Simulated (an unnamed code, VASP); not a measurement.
NiO: VASP beside the unnamed code

```xyz
2
Lattice="0.0000 2.1134 2.1134 2.1134 0.0000 2.1134 2.1134 2.1134 0.0000" Properties=species:S:1:pos:R:3 pbc="T T T"
Ni    0.0000    0.0000    0.0000
O     2.1134    2.1134    2.1134
```

Alike in both runs: task single point; functional r2SCAN0; k mesh 6 × 6 × 6; occupations fermi-dirac, width 0.05 eV; collinear spin.

|  | VASP | unnamed code |
| --- | --- | --- |
| version | VASP 6.6.1 | unnamed code |
| potentials or method | VASP PAW PBE potentials, release 64 (Ni, O) | unnamed-code PAW |
| plane-wave cutoff (eV) | 520 | 500 |
| valence electrons in the cell | 16 | 24 |

The unnamed code gave:

```
gap on the k mesh at the Fermi level (eV)                     : 4.67
least direct gap on the mesh (eV)                             : 5.94
pressure (GPa)                                                : -8.0
net moment per atom (μB)                                      : 1.00
size of the moment on the site where the two differ most (μB) : 1.77
```

Problem. What did VASP give for the same quantities?

Solution. gap on the k mesh at the Fermi level (eV): 4.74; least direct gap on the mesh (eV): 5.87; pressure (GPa): -7.7; net moment per atom (μB): 1.00; size of the moment on the site where the two differ most (μB): 1.78.

VASP's potentials were made for PBE, not for r2SCAN0. Site moments also hang on the region over which each program counts them. VASP's potentials hold 16 valence electrons a cell and the unnamed code's 24, so a difference there can come from the potentials and not from the codes.

The k mesh is coarse, so the values compare programs but aren't converged. Noted on the unnamed code's run: the magnetic or orbital state may not be the lowest.

Run times:

|  | VASP | unnamed code |
| --- | --- | --- |
| wall time | not given | 29 s |
| run on | 1 core | 2 threads |
| processor | virtual AMD Turin | Arm Neoverse V1 |
| launch command | `mpirun -np 1 vasp_std > vasp.out` | `dft run input.yaml --threads 2 --pin off --max-ram 5632MiB --backend cpu --events-out ev --progress --plain --runs-dir out` |

Each run was timed once on a shared host, so it is rough. A time includes anything else that the run computed. The unnamed code was a development build.
